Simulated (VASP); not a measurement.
Input of a VASP 6.6.1 run:

INCAR

```
SYSTEM = Cd
PREC = Accurate
ENCUT = 520
EDIFF = 1E-7
ISMEAR = 0
SIGMA = 0.6
LREAL = .FALSE.
LASPH = .TRUE.
NELM = 80
ALGO = Normal
ISIF = 2
LWAVE = .FALSE.
LCHARG = .FALSE.
GGA = PE
NBANDS = 19
```

KPOINTS

```
regular mesh
0
G
  12 12 6
  0 0 0
```

The input POSCAR:

```
Cd
1.0
    3.0007103730      0.0000000000      0.0000000000
   -1.5003551865      2.5986914124      0.0000000000
    0.0000000000      0.0000000000      5.9261569577
Cd
2
Direct
    0.3333333333      0.6666666667      0.2500000000
    0.6666666667      0.3333333333      0.7500000000
```

Potentials or basis: VASP PAW PBE potentials, release 64 (Cd).

The run is started by

```bash
$ cat potpaw_PBE.64/Cd/POTCAR > POTCAR
$ mpirun -np 1 vasp_std > vasp.out
```

What does it give for the pressure?

0.6 GPa.

Estimate the band gap on the k mesh.

zero (bands 12 and 13 overlap by 4.11 eV).

Stress tensor (GPa, compression positive):
```
 0.97  0.00  0.00
 0.00  0.97  0.00
 0.00  0.00 -0.15
```

Caveat: so wide a smearing shifts energies and pressures.

Run time: the PBE single point behind this (2 atoms in its input) needed 39 s of wall time on one MPI rank of Intel Xeon Platinum 8259CL (Skylake/Cascade Lake). The host was shared with other jobs, which can slow a run.
